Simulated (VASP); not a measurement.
Here is a VASP 6.6.1 calculation.

Contents of INCAR:

```
PREC     = Accurate       # precision mode
ENCUT    = 600            # plane-wave cutoff, eV
EDIFF    = 1E-6           # SCF threshold, eV
ISMEAR   = 0              # smearing method
SIGMA    = 0.02           # smearing width, eV
LREAL    = F              # projectors in reciprocal space
LASPH    = T              # aspherical terms in the spheres
NELM     = 100            # most SCF steps
ALGO     = Normal         # electronic algorithm
ISIF     = 3              # what is computed and relaxed
LWAVE    = F              # write WAVECAR
LCHARG   = F              # write CHGCAR
GGA      = PE             # functional
IBRION   = 2              # ionic algorithm
NSW      = 100            # ionic steps
EDIFFG   = -0.01          # ionic threshold
LUSENCCL = F
```

Contents of KPOINTS:

```
regular mesh
0
Gamma
  6 6 4
```

POSCAR

```
BeSeO4
1.0
    4.8525350980      0.0000000000      0.0000000000
   -2.3495097795      4.2480231801      0.0000000000
   -0.1937931186     -0.3697056441      8.1181892636
Be Se O
2 2 8
Direct
    0.6289278277      0.2945341458      0.0776125515
    0.3720334483      0.7118443269      0.5788567787
    0.7043909509      0.3728008510      0.4531279426
    0.2915403856      0.6241230277      0.9503957081
    0.7421286949      0.2599429642      0.2641922563
    0.3194857746      0.9714046028      0.0018596880
    0.5231833140      0.5664111917      0.0828499331
    0.9147246557      0.3526405567      0.9544965707
    0.0357098571      0.6882125659      0.5229343333
    0.4223500098      0.4735766234      0.4499249910
    0.6386623075      0.0853691986      0.5786793419
    0.4068627737      0.5991399454      0.7628339049
```

Potentials or basis: VASP PAW PBE potentials, release 64 (Be, Se, O).

Launch:

```console
$ cat potpaw_PBE.64/Be/POTCAR potpaw_PBE.64/Se/POTCAR potpaw_PBE.64/O/POTCAR > POTCAR
$ mpirun -np 1 vasp_std > vasp.out
```

Question: Predict the space group after relaxing (to 0.1 Å).

Answer: P1 (No. 1).

Question: Estimate the relaxed volume.

Answer: 13.87 Å³/atom.

Question: What does it give for the band gap on the k mesh?

Answer: 3.81 eV (least direct gap 3.92 eV).

Question: What does it give for the relaxed cell?

Answer: a = 4.842 Å, b = 4.844 Å, c = 8.120 Å, α = 91.72°, β = 91.42°, γ = 118.90°.

The path:
| step | energy change (eV) | largest force (eV/Å) | pressure (GPa) | volume (Å³) |
| --- | --- | --- | --- | --- |
| 1 | 0.0000 | 0.2512 | 0.75 | 167.35 |
| 2 | 0.0108 | 0.3846 | -1.54 | 168.93 |
| 3 | -0.0055 | 0.0247 | -0.12 | 167.92 |
| 4 | -0.0058 | 0.0258 | -0.06 | 167.72 |
| 5 | -0.0059 | 0.0770 | 0.04 | 167.36 |
| 6 | -0.0060 | 0.0489 | 0.05 | 167.29 |
| 7 | -0.0062 | 0.0404 | 0.08 | 167.10 |
| 8 | -0.0063 | 0.0318 | 0.06 | 167.08 |
| 9 | -0.0066 | 0.0211 | 0.00 | 167.00 |
| 10 | -0.0065 | 0.0686 | -0.11 | 166.86 |
| 11 | -0.0066 | 0.0350 | -0.05 | 166.95 |
| 12 | -0.0067 | 0.0182 | -0.05 | 166.87 |
| 13 | -0.0067 | 0.0253 | -0.05 | 166.86 |
| 14 | -0.0068 | 0.0187 | -0.02 | 166.76 |
| 15 | -0.0068 | 0.0204 | 0.03 | 166.53 |
| 16 | -0.0069 | 0.0301 | 0.00 | 166.51 |
| 17 | -0.0069 | 0.0174 | 0.01 | 166.51 |
| 18 | -0.0069 | 0.0118 | -0.01 | 166.52 |
| 19 | -0.0069 | 0.0157 | -0.02 | 166.52 |
| 20 | -0.0069 | 0.0094 | -0.01 | 166.50 |

A k mesh can miss the band edges.

The PBE cell relaxation behind this (12 atoms in its input) took 25 min (wall time) on one NVIDIA H100 GPU, with one MPI rank of AMD EPYC 7R13 (Zen 3). The host and GPU were shared, so the time is rough.
